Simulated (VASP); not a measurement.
The system is H, in a box.

```xyz
1
Lattice="10.5000 0.0000 0.0000 0.0000 11.0000 0.0000 0.0000 0.0000 11.5000" Properties=species:S:1:pos:R:3 pbc="T T T"
H     5.2500    5.5500    5.7500
```

Base run:

| Quantity | Value |
| --- | --- |
| Program | VASP 6.6.1 |
| Functional | r2SCAN |
| Potentials or basis | VASP PAW PBE potentials, release 64 (H) |
| Cutoff | 440 eV |
| k mesh | 1 × 1 × 1 |
| Occupations | gaussian, width 0.005 eV |
| Spin | collinear spin |
| Starting moments | [1.1] μB |

Its results: gap between the frontier levels 6.29 eV; net moment 1.00 μB per cell; site moments H +0.38 μB.

The run is repeated on the same cell with these changes: dispersion from none to rVV10. What comes out?

Gap between the frontier levels 6.23 eV; net moment 1.00 μB per cell; site moments H +0.38 μB.

Timing: of two timed runs behind this, the shorter needed 3.5 min of wall time and the longer 15 min, on one MPI rank of Intel Xeon 6975P-C (Granite Rapids). For example: r2SCAN single point, 3.5 min. The hosts were shared with other jobs, which can slow a run.
